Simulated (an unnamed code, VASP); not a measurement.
## One calculation of CsGeF3, two programs

Contents of POSCAR:

```
CsGeF3
1.0
    4.4965198488      0.0000000000      0.0000000000
    0.0000000000      4.4965198488      0.0000000000
    0.0000000000      0.0000000000      4.4965198488
Cs Ge F
1 1 3
Direct
    0.0000000000      0.0000000000      0.0000000000
    0.5000000000      0.5000000000      0.5000000000
    0.5000000000      0.5000000000      0.0000000000
    0.5000000000      0.0000000000      0.5000000000
    0.0000000000      0.5000000000      0.5000000000
```

Contents of INCAR.step1:

```
  PREC = Accurate
  ENCUT = 520
  EDIFF = 1E-5
  ISMEAR = -1
  SIGMA = 0.5
  LREAL = False
  LASPH = True
  NELM = 120
  ALGO = Normal
  ISIF = 2
  LWAVE = True
  LCHARG = False
  NBANDS = 30
  GGA = PE
  GGA_COMPAT = False
  KPAR = 4
```

The input INCAR.step2:

```
  PREC = Accurate
  ENCUT = 520
  EDIFF = 1E-6
  ISMEAR = -1
  SIGMA = 0.5
  LREAL = False
  LASPH = True
  NELM = 120
  ALGO = Normal
  ISIF = 2
  LWAVE = False
  LCHARG = False
  GGA = PE
  LHFCALC = True
  HFSCREEN = 0.2079
  PRECFOCK = Normal
  NBANDS = 30
  ISTART = 1
  GGA_COMPAT = False
  KPAR = 4
```

The input KPOINTS:

```
regular mesh
0
Gamma
  4 4 4
```

Input for the unnamed code:

```yaml
crystal:
  lattice:
    - [4.4965198488, 0.0, 0.0]
    - [0.0, 4.4965198488, 0.0]
    - [0.0, 0.0, 4.4965198488]
  atoms:
    - { symbol: Cs, position: [0.0, 0.0, 0.0] }
    - { symbol: Ge, position: [0.5, 0.5, 0.5] }
    - { symbol: F, position: [0.5, 0.5, 0.0] }
    - { symbol: F, position: [0.5, 0.0, 0.5] }
    - { symbol: F, position: [0.0, 0.5, 0.5] }
kpoints:
  mp_grid: { grid: [4, 4, 4] }
hamiltonian:
  xc: hse06
scf:
  occupations: { method: fermi_dirac, width: 0.5 }
  n_extra_bands: 5
output:
  forces: true
  stress: true
  eigenvalues: true
```

Alike in both runs: task single point; functional HSE06; k mesh 4 × 4 × 4; occupations fermi-dirac, width 0.5 eV; no spin polarisation.

|  | VASP | unnamed code |
| --- | --- | --- |
| version | VASP 6.6.1 | unnamed code |
| potentials or method | VASP PAW PBE potentials, release 64 (Cs_sv, Ge_d, F) | plane waves |
| plane-wave cutoff (eV) | 520 | 420 |
| valence electrons in the cell | 44 | 44 |

```csv
,VASP,unnamed code,unnamed code less VASP
pressure (GPa),1.1,1.1,+0.01
```

With one functional, cell and mesh, what is left measures potentials, basis and numerics. The unnamed code's warnings: stress exchange threshold loose, stress scf threshold loose.

Neither program's run includes spin-orbit coupling.

Run times:

|  | unnamed code | VASP |
| --- | --- | --- |
| wall time | 31 s | not given |
| run on | 4 threads | 4 cores (one MPI rank each) |
| processor | Arm Neoverse N1 | AMD EPYC 7R13 (Zen 3) |
| launch command | `dft run input.yaml --threads 4 --pin off --max-ram 4608MiB --backend cpu --events-out ev --progress --plain --runs-dir out` | `mpirun -np 4 vasp_std > vasp.out` |

Each run was timed once on a host shared with other jobs, which can slow it. A time includes anything else that the run computed. The unnamed code was a development build. These times show the scale of the cost.
